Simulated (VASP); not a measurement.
# ZnCd3SO (P6mm) in VASP: a series of runs

ZnCd3SO is run at these levels: PBE; tasks: single point.

All numbers are computed with VASP 6.6.1; they aren't measurements. Logs are shortened: lines on timing, memory, paths and dates and some standing lists are left out, and cuts for length are marked.

## 1. The cell of the first run

It takes space group P6mm (No. 183, hexagonal). The conventional cell has a = 4.219 Å, b = 4.219 Å, c = 7.549 Å, α = 90.00°, β = 90.00°, γ = 120.00°. Within 2.7 Å of Zn (site symmetry 6mm) lie 1 Cd at 2.01 Å and 1 S at 2.32 Å. Within 2.1 Å of Cd (site symmetry 6mm) lie 1 O at 1.47 Å and 1 Zn at 2.01 Å. Within 3.3 Å of Cd (site symmetry 3m) lie 6 Cd at 2.44 to 2.66 Å and 3 O at 2.47 Å and 3 S at 3.25 Å. S (site symmetry 6mm) has 1 O at 1.74 Å and 1 Zn at 2.32 Å within 2.4 Å. Within 2.0 Å of O (site symmetry 6mm) lie 1 Cd at 1.47 Å and 1 S at 1.74 Å.

The cell was generated, and may not be a known phase.

## 2. Single point, PBE

The input, INCAR:

```
SYSTEM = ZnCd3SO
PREC = Accurate ; ENCUT = 520
EDIFF = 1E-7 ; ISMEAR = 0
SIGMA = 0.1 ; LREAL = .False.
LASPH = .True. ; NELM = 100
ALGO = Normal ; ISIF = 2
LWAVE = .False. ; LCHARG = .False.
GGA = PE ; NBANDS = 39
```

The input, KPOINTS:

```
Automatic mesh
0
Gamma
  6 6 2
  0 0 0
```

The input, POSCAR:

```
ZnCd3SO
1.0
    4.2192250900      0.0000000000      0.0000000000
   -2.1096125500      3.6539561200      0.0000000000
    0.0000000000      0.0000000000      7.5491275100
Zn Cd S O
1 3 1 1
Direct
    0.0000000000      0.0000000000      0.8620499800
    0.0000000000      0.0000000000      0.1289185400
    0.3333333300      0.6666666700      0.2697227100
    0.6666666700      0.3333333300      0.2697227100
    0.0000000000      0.0000000000      0.5550737900
    0.0000000000      0.0000000000      0.3239389700
```

Potentials or basis: VASP PAW PBE potentials, release 64 (Zn, Cd, S, O).

Launch:

```sh
$ cat potpaw_PBE.64/Zn/POTCAR potpaw_PBE.64/Cd/POTCAR potpaw_PBE.64/S/POTCAR potpaw_PBE.64/O/POTCAR > POTCAR
$ mpirun -np 1 vasp_std > vasp.out
```

OUTCAR:

```text
SYSTEM = ZnCd3SO
   PREC = Accurate
   ENCUT = 520
   EDIFF = 1E-7
   ISMEAR = 0
   LREAL = .False.
   LASPH = .True.
   NELM = 100
   ISIF = 2
   GGA = PE

 ion  position               nearest neighbor table
   1  0.000  0.000  0.862-   2 2.01   5 2.32
   2  0.000  0.000  0.129-   6 1.47   1 2.01   4 2.66   3 2.66   4 2.66   3 2.66   4 2.66   3 2.66
                             5 3.22
   3  0.333  0.667  0.270-   4 2.44   4 2.44   4 2.44   6 2.47   6 2.47   6 2.47   2 2.66   2 2.66
                             2 2.66   5 3.25   5 3.25   5 3.25
   4  0.667  0.333  0.270-   3 2.44   3 2.44   3 2.44   6 2.47   6 2.47   6 2.47   2 2.66   2 2.66
                             2 2.66   5 3.25   5 3.25   5 3.25
   5  0.000  0.000  0.555-   6 1.74   1 2.32   2 3.22   4 3.25   3 3.25   4 3.25   3 3.25   4 3.25
                             3 3.25
   6  0.000  0.000  0.324-   2 1.47   5 1.74   4 2.47   3 2.47   4 2.47   3 2.47   4 2.47   3 2.47

  LATTYP: Found a hexagonal cell.
 ALAT       =     4.2192250900
 C/A-ratio  =     1.7892213259

  Lattice vectors:

 A1 = (   4.2192250900,   0.0000000000,   0.0000000000)
 A2 = (  -2.1096125500,   3.6539561200,   0.0000000000)
 A3 = (   0.0000000000,   0.0000000000,   7.5491275100)

Analysis of symmetry for initial positions (statically):
=====================================================================
 Subroutine PRICEL returns:
 Original cell was already a primitive cell.

 Routine SETGRP: Setting up the symmetry group for a
 hexagonal supercell.

 Subroutine GETGRP returns: Found 12 space group operations
 (whereof 12 operations were pure point group operations)
 out of a pool of 24 trial point group operations.

The static configuration has the point symmetry C_6v.

Analysis of symmetry for dynamics (positions and initial velocities):
=====================================================================
 Subroutine PRICEL returns:
 Original cell was already a primitive cell.

 Routine SETGRP: Setting up the symmetry group for a
 hexagonal supercell.

 Subroutine GETGRP returns: Found 12 space group operations
 (whereof 12 operations were pure point group operations)
 out of a pool of 24 trial point group operations.

The dynamic configuration has the point symmetry C_6v.

 Subroutine INISYM returns: Found 12 space group operations
 (whereof 12 operations are pure point group operations),
 and found     1 'primitive' translations

----------------------------------------------------------------------------------------

                                     Primitive cell

[... 93 lines left out ...]
   ISIF   =      2    stress and relaxation
   ISYM   =      2    0-nonsym 1-usesym 2-fastsym
   POTIM  = 0.5000    time-step for ionic-motion
   TEBEG  =    0.0;   TEEND  =   0.0 temperature during run
   PSTRESS=    0.0 pullay stress
   NELECT =      60.0000    total number of electrons
   NUPDOWN=      -1.0000    fix difference up-down
   EMIN   =  10.00;   EMAX   =-10.00  energy-range for DOS
   EFERMI =   0.00;   METHOD = LEGACY
   ISMEAR =     0;   SIGMA  =   0.10  broadening in eV -4-tet -1-fermi 0-gaus
   EFERMI_NEDOS =   21; number of points for ismear=-14 and -15
   IALGO  =     38    algorithm
   IMIX   =      4    mixing-type and parameters
     AMIX     =   0.40;   BMIX     =  1.00
     AMIX_MAG =   1.60;   BMIX_MAG =  1.00
  volume/ion in A,a.u.               =      19.40       130.90
  Fermi-wavevector in a.u.,A,eV,Ry     =   1.312686  2.480618 23.444819  1.723146
  Thomas-Fermi vector in A             =   2.443061
   LORBIT       =      0    0 simple, 1 ext, 2 COOP (PROOUT), +10 PAW based schemes
   GGA     = PE    functional components
   LHFCALC =     F    Hartree Fock is set to
   AEXX    =    0.0000 exact exchange contribution
   IVDW    =     0    specifies the selected vdW correction
   LEPSILON=     F    determine dielectric tensor
   LRPA    =     F    only Hartree local field effects (RPA)
 non-spin polarized calculation
 Gauss-broadening in eV      SIGMA  =   0.10
  energy-cutoff  :      520.00
  volume of cell :      116.38
 maximum number of plane-waves:      3174
 NGX is ok and might be reduce to    32

 number of electron      59.9999983 magnetization

 Free energy of the ion-electron system (eV)
  ---------------------------------------------------
  ext. energy  EPLUGINS =         0.00000000
  ---------------------------------------------------
  free energy    TOTEN  =         3.97200868 eV

  energy without entropy =        3.98446771  energy(sigma->0) =        3.97823820

 E-fermi :   3.0930     XC(G=0):  -9.8959

 val. band max:        3.0769814006   @ k =   0.1667   0.1667   0.0000
 cond. band min:       3.1448975536   @ k =   0.1667   0.1667   0.5000
 fundamental gap:      0.0679161530
 Fermi energy:         3.0930426294

 k-point     1 :       0.0000    0.0000    0.0000
  band No.  band energies     occupation
      1     -21.0190      2.00000
      2     -12.2496      2.00000
      3     -10.5853      2.00000
      4     -10.5853      2.00000
      5      -9.0993      2.00000
      6      -8.7174      2.00000
[... 577 lines left out ...]
     38      10.9709      0.00000
     39      10.9709      0.00000

------------------------ aborting loop because EDIFF is reached ----------------------------------------

  FORCE on cell =-STRESS in cart. coord.  units (eV):
  Direction    XX          YY          ZZ          XY          YZ          ZX
  --------------------------------------------------------------------------------------
  -------------------------------------------------------------------------------------
  Total       32.6045274     32.6045275     86.8595569     -0.0000000      0.0000000      0.0000000
  in kB      448.8442934    448.8442953   1195.7362851     -0.0000006      0.0000000      0.0000000
  external PRESSURE =     697.8082913 kB  Pullay stress =       0.0000000 kB

 VOLUME and BASIS-vectors are now :
 -----------------------------------------------------------------------------
  energy-cutoff  :      520.00
  volume of cell :      116.38
      direct lattice vectors                 reciprocal lattice vectors
     4.219225090  0.000000000  0.000000000     0.237010346  0.136837987  0.000000000
    -2.109612550  3.653956120  0.000000000     0.000000000  0.273675974  0.000000000
     0.000000000  0.000000000  7.549127510     0.000000000  0.000000000  0.132465639

 POSITION                                       TOTAL-FORCE (eV/Angst)
 -----------------------------------------------------------------------------------
      0.00000      0.00000      6.50773        -0.000000      0.000000     -9.754724
      0.00000      0.00000      0.97322        -0.000000      0.000000    -36.074573
     -0.00000      2.43597      2.03617        -0.000000      0.000000      1.328807
      2.10961      1.21799      2.03617         0.000000     -0.000000      1.328807
      0.00000      0.00000      4.19032        -0.000000      0.000000      2.198890
      0.00000      0.00000      2.44546        -0.000000      0.000000     40.972792
 -----------------------------------------------------------------------------------
    total drift:                                0.000001      0.000001      0.001825

  FREE ENERGIE OF THE ION-ELECTRON SYSTEM (eV)
  ---------------------------------------------------
  free  energy   TOTEN  =         3.9720086800 eV

  energy  without entropy=        3.9844677138  energy(sigma->0) =        3.97823820
```

Wall time 57 s (1 thread of Intel Xeon 6975P-C (Granite Rapids), shared host); peak memory 0.25 GiB.

Results:

```yaml
Free_energy: 3.9720 eV
Pressure: 69.8 GPa
Largest_force: 40.973 eV/Å
Band_gap_on_the_k_mesh: zero (bands 30 and 31 overlap by 1.54 eV)
```

Forces on the atoms (eV/Å):
```
Zn    0.000   0.000  -9.755
Cd    0.000   0.000 -36.075
Cd    0.000   0.000   1.329
Cd    0.000   0.000   1.329
S     0.000   0.000   2.199
O     0.000   0.000  40.973
```

Caveat: the k points lie up to 0.42 Å⁻¹ apart, too coarse for converged energies and pressures of a metal; forces of over 1 eV/Å act on the atoms, so gaps and moduli don't describe the material at rest.

## 3. Single point, PBE

This run uses another cell than the first one, of 33.12 Å³/atom.

The input, INCAR:

```
ALGO     = Normal         # electronic algorithm
EDIFF    = 1E-6           # SCF threshold, eV
ENCUT    = 520            # plane-wave cutoff, eV
GGA      = PE             # functional
ISIF     = 2              # what is computed and relaxed
ISMEAR   = 0              # smearing method
LASPH    = True           # aspherical terms in the spheres
LCHARG   = True           # write CHGCAR
LELF     = True           # ELF
LREAL    = False          # projectors in reciprocal space
LVHAR    = True         
LWAVE    = False          # write WAVECAR
NBANDS   = 39             # bands
NELM     = 100            # most SCF steps
PREC     = Accurate       # precision mode
SIGMA    = 0.1            # smearing width, eV
```

The input, KPOINTS:

```
k-points
0
Gamma
  6 6 2
```

The input, POSCAR:

```
ZnCd3SO
1.0
    5.1435182167      0.0000000035      0.0000000000
   -2.5717591114      4.4544174387      0.0000000000
    0.0000000000      0.0000000000      8.6723387818
Zn Cd S O
1 3 1 1
Direct
    0.0000000000      0.0000000000      0.8535260891
    0.0000000000      0.0000000000      0.1505415337
    0.3333333333      0.6666666667      0.1987834739
    0.6666666667      0.3333333333      0.1987834739
    0.0000000000      0.0000000000      0.5970439000
    0.0000000000      0.0000000000      0.4107482293
```

Potentials or basis: VASP PAW PBE potentials, release 64 (Zn, Cd, S, O).

Launch:

```sh
$ cat potpaw_PBE.64/Zn/POTCAR potpaw_PBE.64/Cd/POTCAR potpaw_PBE.64/S/POTCAR potpaw_PBE.64/O/POTCAR > POTCAR
$ mpirun -np 1 vasp_std > vasp.out
```

It took 1.9 min on 1 thread of Intel Xeon 6975P-C (Granite Rapids), shared host; peak memory 0.36 GiB.

It converged, with:

| Quantity | Value |
| --- | --- |
| Free energy | -11.0777 eV |
| Pressure | 0.1 GPa |
| Largest force | 0.104 eV/Å |
| Band gap on the k mesh | zero (bands 30 and 31 overlap by 1.51 eV) |

Forces in eV/Å, atoms in the order of the input:
```
Zn   0.000  0.000 -0.005
Cd   0.000  0.000 -0.026
Cd   0.000  0.000  0.006
Cd   0.000  0.000  0.006
S    0.000  0.000 -0.085
O    0.000  0.000  0.104
```

Stress tensor (GPa, compression positive):
```
0.20 0.00 0.00
0.00 0.20 0.00
0.00 0.00 0.03
```

Levels at points of the mesh, in eV from the Fermi level:
```
           k point  band 26  band 27  band 28  band 29  band 30  band 31  band 32  band 33  band 34  band 35
(0.00, 0.00, 0.00)    -4.05    -2.34    -0.02    -0.02     1.22     2.28     2.37     2.37     2.47     2.47
(0.50, 0.00, 0.00)    -3.84    -3.55    -1.52    -0.46    -0.44     0.13     0.86     1.87     3.69     4.24
(0.00, 0.00, 0.50)    -4.03    -1.69    -0.12    -0.12     0.79     2.29     2.47     2.47     2.61     2.61
(0.50, 0.00, 0.50)    -4.09    -3.66    -0.85    -0.73    -0.28     0.44     1.62     1.69     2.29     4.11
```

Caveat: the k points lie up to 0.36 Å⁻¹ apart, too coarse for converged energies and pressures of a metal.

## 4. Single point, PBE, collinear spin, ferromagnetic start

The input, INCAR:

```
SYSTEM = ZnCd3SO
  ALGO = Normal
  EDIFF = 1E-7
  ENCUT = 520
  GGA = PE
  ISIF = 2
  ISMEAR = 0
  ISPIN = 2
  LASPH = .TRUE.
  LCHARG = .FALSE.
  LORBIT = 11
  LREAL = .FALSE.
  LWAVE = .FALSE.
  MAGMOM = 0 0 0 0 0 1
  NBANDS = 43
  NELM = 150
  PREC = Accurate
  SIGMA = 0.1
```

The input, KPOINTS:

```
k-points
0
G
  6 6 2
  0 0 0
```

The input, POSCAR:

```
ZnCd3SO
1.0
    4.2192250900      0.0000000000      0.0000000000
   -2.1096125500      3.6539561200      0.0000000000
    0.0000000000      0.0000000000      7.5491275100
Zn Cd S O
1 3 1 1
Direct
    0.0000000000      0.0000000000      0.8620499800
    0.0000000000      0.0000000000      0.1289185400
    0.3333333300      0.6666666700      0.2697227100
    0.6666666700      0.3333333300      0.2697227100
    0.0000000000      0.0000000000      0.5550737900
    0.0000000000      0.0000000000      0.3239389700
```

Launch:

```sh
$ cat potpaw_PBE.64/Zn/POTCAR potpaw_PBE.64/Cd/POTCAR potpaw_PBE.64/S/POTCAR potpaw_PBE.64/O/POTCAR > POTCAR
$ mpirun -np 1 vasp_std > vasp.out
```

Wall time 2.1 min (1 thread of Intel Xeon 6975P-C (Granite Rapids), shared host); peak memory 0.33 GiB.

Results (log left out):

```
Free energy                                           : 3.9720 eV
Pressure                                              : 69.8 GPa
Largest force                                         : 40.973 eV/Å
Band gap on the k mesh                                : zero (filled and empty bands overlap)
Net moment                                            : 0.00 μB per cell
Valence electrons inside the program's atomic spheres : Zn 10.93; Cd 11.61, 10.68 (each value once); S 3.63; O 5.33
```

Forces on the atoms (eV/Å):
```
Zn    0.000   0.000  -9.755
Cd    0.000   0.000 -36.075
Cd    0.000   0.000   1.329
Cd    0.000   0.000   1.329
S     0.000   0.000   2.199
O     0.000   0.000  40.973
```

Stress tensor (GPa, compression positive):
```
 44.88   0.00   0.00
  0.00  44.88   0.00
  0.00   0.00 119.58
```

Levels at points of the mesh, in eV from the Fermi level:
Spin up:
```tsv
k point	band 26	band 27	band 28	band 29	band 30	band 31	band 32	band 33	band 34	band 35
(0.00, 0.00, 0.00)	-4.57	-4.14	-0.85	-0.85	-0.46	2.74	2.92	2.92	3.84	3.84
(0.50, 0.00, 0.00)	-3.76	-3.19	-2.06	-1.93	-1.19	0.38	0.94	1.51	3.92	4.26
(0.00, 0.00, 0.50)	-5.06	-3.18	-1.03	-1.03	0.51	2.79	2.93	2.93	4.26	4.26
(0.50, 0.00, 0.50)	-4.69	-3.54	-1.85	-1.41	-0.79	1.32	1.47	1.66	2.75	3.87
```
Spin down:
```
           k point  band 26  band 27  band 28  band 29  band 30  band 31  band 32  band 33  band 34  band 35
(0.00, 0.00, 0.00)    -4.57    -4.14    -0.85    -0.85    -0.46     2.74     2.92     2.92     3.84     3.84
(0.50, 0.00, 0.00)    -3.76    -3.19    -2.06    -1.93    -1.19     0.38     0.94     1.51     3.92     4.26
(0.00, 0.00, 0.50)    -5.06    -3.18    -1.03    -1.03     0.51     2.79     2.93     2.93     4.26     4.26
(0.50, 0.00, 0.50)    -4.69    -3.54    -1.85    -1.41    -0.79     1.32     1.47     1.66     2.75     3.87
```

Caveat: the k points lie up to 0.42 Å⁻¹ apart, too coarse for converged energies and pressures of a metal; forces of over 1 eV/Å act on the atoms, so gaps and moduli don't describe the material at rest.

## 5. Single point, PBE

This run uses another cell than the first one, of 33.53 Å³/atom.

The input, INCAR:

```
PREC = Accurate
ENCUT = 520
EDIFF = 1E-6
ISMEAR = 0
SIGMA = 0.1
LREAL = F
LASPH = T
NELM = 80
ALGO = Normal
ISIF = 2
LWAVE = F
LCHARG = T
GGA = PE
LELF = T
LVHAR = T
NBANDS = 39
```

The input, KPOINTS:

```
Automatic mesh
0
Gamma
  12 12 6
```

The input, POSCAR:

```
ZnCd3SO
1.0
    5.0993191835      0.0000000000      0.0000000000
   -2.5496595917      4.4161399549      0.0000000000
    0.0000000000      0.0000000000      8.9335515811
Zn Cd S O
1 3 1 1
Direct
    0.0000000000      0.0000000000      0.8552841578
    0.0000000000      0.0000000000      0.1507877205
    0.3333333333      0.6666666667      0.1946602380
    0.6666666667      0.3333333333      0.1946602380
    0.0000000000      0.0000000000      0.5962764155
    0.0000000000      0.0000000000      0.4177579303
```

Launch:

```sh
$ cat potpaw_PBE.64/Zn/POTCAR potpaw_PBE.64/Cd/POTCAR potpaw_PBE.64/S/POTCAR potpaw_PBE.64/O/POTCAR > POTCAR
$ mpirun -np 1 vasp_std > vasp.out
```

It took 7.2 min on 1 thread of Intel Xeon 6975P-C (Granite Rapids), shared host; peak memory 0.72 GiB.

The run converged. Its results:

| Item | Value |
| --- | --- |
| Free energy | -11.0670 eV |
| Pressure | 0.1 GPa |
| Largest force | 0.107 eV/Å |
| Band gap on the k mesh | zero (bands 30 and 31 overlap by 1.49 eV) |

Forces in eV/Å, atoms in the order of the input:
```
Zn   0.000  0.000  0.017
Cd   0.000  0.000 -0.002
Cd   0.000  0.000  0.005
Cd   0.000  0.000  0.005
S    0.000  0.000 -0.107
O    0.000  0.000  0.082
```

Stress tensor (GPa, compression positive):
```
0.11 0.00 0.00
0.00 0.11 0.00
0.00 0.00 0.01
```

Levels at points of the mesh, in eV from the Fermi level:
```tsv
k point	band 27	band 28	band 29	band 30	band 31	band 32	band 33	band 34
(0.00, 0.00, 0.00)	-2.33	0.01	0.01	1.24	2.48	2.49	2.49	2.56
(0.50, 0.00, 0.00)	-3.70	-1.50	-0.44	-0.42	0.12	0.98	1.87	3.64
(0.00, 0.00, 0.50)	-1.71	-0.06	-0.06	0.68	2.48	2.60	2.60	2.67
(0.50, 0.00, 0.50)	-3.79	-0.86	-0.65	-0.26	0.38	1.51	1.66	2.25
```

## 6. The runs side by side

| spin | cell | k mesh | gap on the mesh (eV) | pressure (GPa) | largest force (eV/Å) |
| --- | --- | --- | --- | --- | --- |
| off | a = 4.219, b = 4.219, c = 7.549 Å, angles 90.0, 90.0, 120.0°, 6 atoms, atomic positions A | 6 × 6 × 2 | none | 69.8 | 40.97 |
| off | a = 5.144, b = 5.144, c = 8.672 Å, angles 90.0, 90.0, 120.0°, 6 atoms, atomic positions B | 6 × 6 × 2 | none | 0.1 | 0.10 |
| collinear, ferromagnetic start | a = 4.219, b = 4.219, c = 7.549 Å, angles 90.0, 90.0, 120.0°, 6 atoms, atomic positions A | 6 × 6 × 2 | none | 69.8 | 40.97 |
| off | a = 5.099, b = 5.099, c = 8.934 Å, angles 90.0, 90.0, 120.0°, 6 atoms, atomic positions C | 12 × 12 × 6 | none | 0.1 | 0.11 |

Alike in all rows: task single point; level PBE; potentials or basis VASP PAW PBE potentials, release 64 (Zn, Cd, S, O); cutoff (eV) 520; smearing gaussian 0.1 eV.

Caveats: some runs use coarse meshes; forces of over 1 eV/Å act on the atoms, so gaps and moduli don't describe the material at rest (at least some runs).

Total energies depend on the potentials used, so only differences within one code and one set of settings carry meaning.

The gap in the log of VASP goes by the Fermi energy; the results here count the filled bands.